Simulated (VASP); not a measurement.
Crystal: TlCl.

```
CELL_PARAMETERS angstrom
3.79363 0.00000 0.00000
0.00000 3.79363 0.00000
0.00000 0.00000 3.79363
ATOMIC_POSITIONS crystal
Tl 0.00000 0.00000 0.00000
Cl 0.50000 0.50000 0.50000
```

Program: VASP 6.6.1. Alike in all runs: task single point; no spin polarisation; cell as given; k mesh 4 × 4 × 4; smearing gaussian 0.01 eV.

Task: Order these runs on this cell by their pressure, lowest first.
A. level LDA; potentials or basis VASP PAW LDA potentials, release 64 (Tl_d, Cl); cutoff (eV) 500
B. level PBEsol; potentials or basis VASP PAW PBE potentials, release 64 (Tl_d, Cl); cutoff (eV) 500
C. level HSE06; potentials or basis VASP PAW PBE potentials, release 64 (Tl_d, Cl); cutoff (eV) 400; grid for exact exchange (PRECFOCK) Normal; screening parameter 0.2079 1/Å

Result: A (-2.3 GPa), B (-0.5 GPa), C (1.9 GPa).

Caveats: the PAW data sets were made with another functional, which shifts forces and pressure a little (some runs).

Wall-clock times with 2 atoms in the input: LDA single point, 3.1 s; PBEsol single point, 3.8 s; HSE06 single point, 2.6 min. They ran on one MPI rank of Intel Xeon 6975P-C (Granite Rapids). Each time covers all that its run computed. The hosts were shared, so the times are rough.
